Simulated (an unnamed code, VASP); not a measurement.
## SrB2Te4: VASP beside the unnamed code

```xyz
7
Lattice="-4.0791 4.0791 3.0555 4.0791 -4.0791 3.0555 4.0791 4.0791 -3.0555" Properties=species:S:1:pos:R:3 pbc="T T T"
Sr    0.0000    0.0000    0.0000
B     0.0000    4.0791    0.0000
B     4.0791    0.0000    0.0000
Te    1.2099    5.2890    1.5278
Te    5.2890   -1.2099    1.5278
Te    2.8692    1.2099    1.5278
Te   -1.2099    2.8692    1.5278
```

Alike in both runs: functional PBE; k mesh 8 × 8 × 8; occupations gaussian, width 0.02 eV; no spin polarisation.

The unnamed code relaxed the structure, and its values are those at the end. VASP's run is a single point on that final structure, the one shown.

```csv
,VASP,unnamed code
version,VASP 6.6.1,unnamed code
potentials or method,"VASP PAW PBE potentials, release 64 (Sr_sv, B, Te)","scalar-relativistic, plane waves, PAW"
plane-wave cutoff (eV),500,420
valence electrons in the cell,40,80
```

VASP gave:

| Item | Value |
| --- | --- |
| gap on the k mesh at the Fermi level (eV) | 0.35 |
| least direct gap on the mesh (eV) | 0.62 |
| pressure (GPa) | 0.1 |
| rms of the force components (eV/Å) | 0.013 |

Q: Estimate the unnamed code's values.

A: gap on the k mesh at the Fermi level (eV): 0.36; least direct gap on the mesh (eV): 0.62; pressure (GPa): 0.0; rms of the force components (eV/Å): 0.002.

With one functional, cell and mesh, what is left measures potentials, basis and numerics. VASP's potentials hold 40 valence electrons a cell and the unnamed code's 80, so a difference there can come from the potentials and not from the codes.

Spin-orbit coupling is off throughout.
